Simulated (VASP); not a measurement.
# LaS (Fm-3m) in VASP: further runs

The runs below take LaS through single point, with LDA.

All numbers are computed with VASP 6.6.1; they aren't measurements. Logs are shortened: lines on timing, memory, paths and dates and some standing lists are left out, and cuts for length are marked.

## 1. The cell of the first run

Symmetry: Fm-3m, No. 225, cubic system. Conventional cell: a = 5.191 Å, b = 5.191 Å, c = 5.191 Å, α = 90.00°, β = 90.00°, γ = 90.00°. La (site symmetry m-3m) has 6 S at 2.60 Å within 3.4 Å. Within 3.4 Å of S (site symmetry m-3m) lie 6 La at 2.60 Å.

## 2. Single point, LDA

File INCAR:

```
SYSTEM = LaS
ALGO = Normal ; EDIFF = 1E-6
ENCUT = 500 ; GGA_COMPAT = .FALSE.
ISIF = 2 ; ISMEAR = 0
LASPH = .TRUE. ; LCHARG = .FALSE.
LMAXMIX = 6 ; LREAL = .FALSE.
LWAVE = .FALSE. ; NBANDS = 16
NELM = 200 ; PREC = Accurate
SIGMA = 0.1
```

File KPOINTS:

```
k-points
0
G
  14 14 14
  0 0 0
```

File POSCAR:

```
LaS
1.0
    0.0000000000      2.5954808167      2.5954808167
    2.5954808167      0.0000000000      2.5954808167
    2.5954808167      2.5954808167      0.0000000000
La S
1 1
Direct
    0.0000000000      0.0000000000      0.0000000000
    0.5000000000      0.5000000000      0.5000000000
```

Potentials or basis: VASP PAW LDA potentials, release 64 (La, S).

The run is started by

```sh
cat potpaw_LDA.64/La/POTCAR potpaw_LDA.64/S/POTCAR > POTCAR
mpirun -np 1 vasp_std > vasp.out
```

OUTCAR:

```text
SYSTEM = LaS
   EDIFF = 1E-6
   ENCUT = 500
   ISIF = 2
   ISMEAR = 0
   LASPH = .TRUE.
   LREAL = .FALSE.
   NELM = 200
   PREC = Accurate

 ion  position               nearest neighbor table
   1  0.000  0.000  0.000-   2 2.60   2 2.60   2 2.60   2 2.60   2 2.60   2 2.60
   2  0.500  0.500  0.500-   1 2.60   1 2.60   1 2.60   1 2.60   1 2.60   1 2.60

  LATTYP: Found a face centered cubic cell.
 ALAT       =     5.1909616334

  Lattice vectors:

 A1 = (   0.0000000000,   2.5954808167,   2.5954808167)
 A2 = (   2.5954808167,   0.0000000000,   2.5954808167)
 A3 = (   2.5954808167,   2.5954808167,   0.0000000000)

Analysis of symmetry for initial positions (statically):
=====================================================================
 Subroutine PRICEL returns:
 Original cell was already a primitive cell.

 Routine SETGRP: Setting up the symmetry group for a
 face centered cubic supercell.

 Subroutine GETGRP returns: Found 48 space group operations
 (whereof 48 operations were pure point group operations)
 out of a pool of 48 trial point group operations.

The static configuration has the point symmetry O_h .

Analysis of symmetry for dynamics (positions and initial velocities):
=====================================================================
 Subroutine PRICEL returns:
 Original cell was already a primitive cell.

 Routine SETGRP: Setting up the symmetry group for a
 face centered cubic supercell.

 Subroutine GETGRP returns: Found 48 space group operations
 (whereof 48 operations were pure point group operations)
 out of a pool of 48 trial point group operations.

The dynamic configuration has the point symmetry O_h .

 Subroutine INISYM returns: Found 48 space group operations
 (whereof 48 operations are pure point group operations),
 and found     1 'primitive' translations

----------------------------------------------------------------------------------------

                                     Primitive cell

  volume of cell :      34.9690

  direct lattice vectors                    reciprocal lattice vectors
     0.000000000  2.595480817  2.595480817    -0.192642533  0.192642533  0.192642533
     2.595480817  0.000000000  2.595480817     0.192642533 -0.192642533  0.192642533
     2.595480817  2.595480817  0.000000000     0.192642533  0.192642533 -0.192642533

  length of vectors
     3.670564172  3.670564172  3.670564172     0.333666656  0.333666656  0.333666656

  position of ions in fractional coordinates (direct lattice)
[... 79 lines left out ...]
   EDIFF  = 0.1E-05   stopping-criterion for ELM
   LREAL  =      F    real-space projection
   EDIFFG = 0.1E-04   stopping-criterion for IOM
   NSW    =      0    number of steps for IOM
   IBRION =     -1    ionic relax: 0-MD 1-quasi-New 2-CG
   NFREE  =      0    steps in history (QN), initial steepest desc. (CG)
   ISIF   =      2    stress and relaxation
   ISYM   =      2    0-nonsym 1-usesym 2-fastsym
   POTIM  = 0.5000    time-step for ionic-motion
   TEBEG  =    0.0;   TEEND  =   0.0 temperature during run
   PSTRESS=    0.0 pullay stress
   NELECT =      17.0000    total number of electrons
   NUPDOWN=      -1.0000    fix difference up-down
   EMIN   =  10.00;   EMAX   =-10.00  energy-range for DOS
   EFERMI =   0.00;   METHOD = LEGACY
   ISMEAR =     0;   SIGMA  =   0.10  broadening in eV -4-tet -1-fermi 0-gaus
   EFERMI_NEDOS =   21; number of points for ismear=-14 and -15
   IALGO  =     38    algorithm
   IMIX   =      4    mixing-type and parameters
     AMIX     =   0.40;   BMIX     =  1.00
     AMIX_MAG =   1.60;   BMIX_MAG =  1.00
  volume/ion in A,a.u.               =      17.48       117.99
  Fermi-wavevector in a.u.,A,eV,Ry     =   1.287251  2.432552 22.545068  1.657016
  Thomas-Fermi vector in A             =   2.419277
   LORBIT       =      0    0 simple, 1 ext, 2 COOP (PROOUT), +10 PAW based schemes
   GGA     = CA    functional components
   LHFCALC =     F    Hartree Fock is set to
   AEXX    =    0.0000 exact exchange contribution
   IVDW    =     0    specifies the selected vdW correction
   LEPSILON=     F    determine dielectric tensor
   LRPA    =     F    only Hartree local field effects (RPA)
 non-spin polarized calculation
 Gauss-broadening in eV      SIGMA  =   0.10
  energy-cutoff  :      500.00
  volume of cell :       34.97
 maximum number of plane-waves:       905
   NGX = 13   NGY = 13   NGZ = 13

 number of electron      16.9999999 magnetization

 Free energy of the ion-electron system (eV)
  ---------------------------------------------------
  ext. energy  EPLUGINS =         0.00000000
  ---------------------------------------------------
  free energy    TOTEN  =       -12.97697956 eV

  energy without entropy =      -12.97248758  energy(sigma->0) =      -12.97473357

 E-fermi :  12.5808     XC(G=0): -11.9826

 val. band max:       12.5792310818   @ k =  -0.1429   0.0714   0.0000
 cond. band min:      12.6003262413   @ k =  -0.4286   0.2857   0.0714
 fundamental gap:      0.0210951595
 Fermi energy:        12.5808156232

 k-point     1 :       0.0000    0.0000    0.0000
  band No.  band energies     occupation
      1     -19.1957      2.00000
      2      -2.3775      2.00000
      3      -2.3775      2.00000
      4      -2.3775      2.00000
      5      -1.1719      2.00000
      6       9.7244      2.00000
[... 433 lines left out ...]
      3      -2.7073      2.00000
      4      -2.6433      2.00000
      5       0.9744      2.00000
      6       7.2883      2.00000
[... 8 lines left out ...]
     15      16.5838      0.00000
     16      16.8920      0.00000

 [... further k-points ...]

------------------------ aborting loop because EDIFF is reached ----------------------------------------

  FORCE on cell =-STRESS in cart. coord.  units (eV):
  Direction    XX          YY          ZZ          XY          YZ          ZX
  --------------------------------------------------------------------------------------
  -------------------------------------------------------------------------------------
  Total       13.0439621     13.0439621     13.0439621      0.0000000     -0.0000000      0.0000000
  in kB      597.6358529    597.6358529    597.6358529      0.0000000     -0.0000000      0.0000000
  external PRESSURE =     597.6358529 kB  Pullay stress =       0.0000000 kB

 VOLUME and BASIS-vectors are now :
 -----------------------------------------------------------------------------
  energy-cutoff  :      500.00
  volume of cell :       34.97
      direct lattice vectors                 reciprocal lattice vectors
     0.000000000  2.595480817  2.595480817    -0.192642533  0.192642533  0.192642533
     2.595480817  0.000000000  2.595480817     0.192642533 -0.192642533  0.192642533
     2.595480817  2.595480817  0.000000000     0.192642533  0.192642533 -0.192642533

 POSITION                                       TOTAL-FORCE (eV/Angst)
 -----------------------------------------------------------------------------------
      0.00000      0.00000      0.00000        -0.000000     -0.000000     -0.000000
      2.59548      2.59548      2.59548         0.000000      0.000000      0.000000
 -----------------------------------------------------------------------------------
    total drift:                                0.000000      0.000000      0.000000

  FREE ENERGIE OF THE ION-ELECTRON SYSTEM (eV)
  ---------------------------------------------------
  free  energy   TOTEN  =       -12.9769795629 eV

  energy  without entropy=      -12.9724875836  energy(sigma->0) =      -12.97473357
```

Run time: 71 s. Hardware: 1 thread of Intel Xeon (Emerald Rapids), shared host; peak memory 0.2 GiB.

What came out:

```yaml
Free_energy: -12.9770 eV
Pressure: 59.8 GPa
Band_gap_on_the_k_mesh: zero (an odd number of electrons rules out a gap without spin polarisation)
```

Levels at points of the mesh, in eV from the Fermi level:
```csv
k point,band 6,band 7,band 8,band 9,band 10,band 11,band 12,band 13
"(0.00, 0.00, 0.00)",-2.86,-2.86,-2.86,0.12,0.12,0.12,1.65,1.65
"(0.50, 0.00, 0.00)",-6.25,-5.41,-5.41,2.13,2.71,2.71,3.60,3.60
"(0.50, 0.50, 0.00)",-2.83,-2.16,-2.16,-1.52,3.24,3.24,3.53,3.53
```

Caveat: the cell stands under pressure; spin-orbit coupling is left out, which moves the levels of the heavy elements; an odd number of electrons without spin polarisation forces a metal; a magnetic or distorted state may lie lower.

## 3. Single point, LDA

This run uses another cell than the first one, of 18.41 Å³/atom.

File INCAR:

```
PREC     = Accurate       # precision mode
ENCUT    = 500            # plane-wave cutoff, eV
EDIFF    = 1E-6           # SCF threshold, eV
ISMEAR   = 0              # smearing method
SIGMA    = 0.1            # smearing width, eV
LREAL    = F              # projectors in reciprocal space
LASPH    = T              # aspherical terms in the spheres
NELM     = 200            # most SCF steps
ALGO     = Normal         # electronic algorithm
ISIF     = 2              # what is computed and relaxed
LWAVE    = F              # write WAVECAR
LCHARG   = T              # write CHGCAR
LELF     = T              # ELF
LVHAR    = T            
NBANDS   = 16             # bands
GGA_COMPAT= F            
LMAXMIX  = 6              # l up to which the mixer works
```

File KPOINTS:

```
regular mesh
0
Gamma
  14 14 14
```

File POSCAR:

```
LaS
1.0
    0.0000000000      2.6405166442      2.6405166442
    2.6405166442      0.0000000000      2.6405166442
    2.6405166442      2.6405166442      0.0000000000
La S
1 1
Direct
    0.0000000000      0.0000000000      0.0000000000
    0.5000000000      0.5000000000      0.5000000000
```

Potentials or basis: VASP PAW LDA potentials, release 64 (La, S).

The run is started by

```sh
cat potpaw_LDA.64/La/POTCAR potpaw_LDA.64/S/POTCAR > POTCAR
mpirun -np 1 vasp_std > vasp.out
```

It took 50 s on 1 thread of Intel Xeon 8481C, shared host; peak memory 0.2 GiB.

Results (log left out):

```
Free energy            : -13.5791 eV
Pressure               : 44.8 GPa
Band gap on the k mesh : zero (an odd number of electrons rules out a gap without spin polarisation)
```

Levels at points of the mesh, in eV from the Fermi level:
| k point | band 6 | band 7 | band 8 | band 9 | band 10 | band 11 |
| --- | --- | --- | --- | --- | --- | --- |
| (0.00, 0.00, 0.00) | -2.95 | -2.95 | -2.95 | 0.14 | 0.14 | 0.14 |
| (0.50, 0.00, 0.00) | -6.22 | -5.31 | -5.31 | 1.94 | 2.52 | 2.52 |
| (0.50, 0.50, 0.00) | -2.68 | -2.41 | -2.41 | -1.98 | 2.98 | 2.98 |

Caveat: the cell stands under pressure; spin-orbit coupling is left out, which moves the levels of the heavy elements; an odd number of electrons without spin polarisation forces a metal; a magnetic or distorted state may lie lower.

The gap in the log of VASP goes by the Fermi energy; the results here count the filled bands.